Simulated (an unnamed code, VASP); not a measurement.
# One calculation of ZnS, two programs

The input INCAR:

```
SYSTEM = ZnS
PREC = Accurate ; ENCUT = 600
EDIFF = 1E-7 ; ISMEAR = 0
SIGMA = 0.1 ; LREAL = .False.
LASPH = .True. ; NELM = 60
ALGO = Fast ; ISIF = 3
LWAVE = .False. ; LCHARG = .False.
GGA = PE ; IBRION = 2
NSW = 100 ; EDIFFG = -0.01
KPAR = 4
```

Contents of KPOINTS:

```
regular mesh
0
Gamma
  14 14 14
  0 0 0
```

The input POSCAR:

```
ZnS
1.0
   -1.8089432909      3.0759423868      3.2467514991
    1.8089432909     -3.0759423868      3.2467514991
    1.8089432909      3.0759423868     -3.2467514991
Zn S
2 2
Direct
    0.7195343089      0.0000000000      0.7195343089
    0.2804656911      0.0000000000      0.2804656911
    0.7362042034      0.7362042034      0.0000000000
    0.2637957966      0.2637957966      0.0000000000
```

Input for the unnamed code:

```yaml
crystal:
  lattice:
    - [-1.8089432909, 3.0759423868, 3.2467514991]
    - [1.8089432909, -3.0759423868, 3.2467514991]
    - [1.8089432909, 3.0759423868, -3.2467514991]
  atoms:
    - { symbol: Zn, position: [0.7195343089, 0.0, 0.7195343089] }
    - { symbol: Zn, position: [0.2804656911, 0.0, 0.2804656911] }
    - { symbol: S, position: [0.7362042034, 0.7362042034, 0.0] }
    - { symbol: S, position: [0.2637957966, 0.2637957966, 0.0] }
basis:
  ecutwfc: 420
kpoints:
  mp_grid: { grid: [14, 14, 14] }
hamiltonian:
  xc: pbe
scf:
  occupations: { method: gaussian, width: 0.1 }
output:
  forces: true
  stress: true
  eigenvalues: true
  write_density: true
  write_potential: true
  elf: true
  volumetric_format: npy
relax:
  adjacent_minimum: "off"
  f_tol: 0.01
  max_steps: 80
  cell: { stress_tol: 0.05 }
```

Alike in both runs: task relaxation of cell and atoms; functional PBE; k mesh 14 × 14 × 14; occupations gaussian, width 0.1 eV; no spin polarisation.

|  | VASP | unnamed code |
| --- | --- | --- |
| version | VASP 6.6.1 | unnamed code |
| potentials or method | VASP PAW PBE potentials, release 64 (Zn, S) | scalar-relativistic, plane waves, PAW |
| plane-wave cutoff (eV) | 600 | 420 |
| valence electrons in the cell | 36 | 36 |

|  | VASP | unnamed code | unnamed code less VASP |
| --- | --- | --- | --- |
| gap on the k mesh at the Fermi level, each at its own relaxed structure (eV) | none | none | - |
| relaxed volume (Å³/atom) | 18.14 | 18.14 | -0.001 |
| relaxed length of the cell vector where the two differ most in proportion (Å) | 4.831 | 4.829 | -0.0017 |

A gap of «none» marks a metal or a gap that the smearing closes.

Run times:

- unnamed code: 119 s of wall time on 1 thread of an Intel Xeon 6975P-C (Granite Rapids), started by `dft run input.yaml --threads 1 --pin off --max-ram 2560MiB --backend cpu --events-out ev --progress --plain --runs-dir out`.

Each run was timed once on a host shared with other jobs, which can slow it. The unnamed code's time covers its whole relaxation, of 6 steps. The unnamed code was a development build.
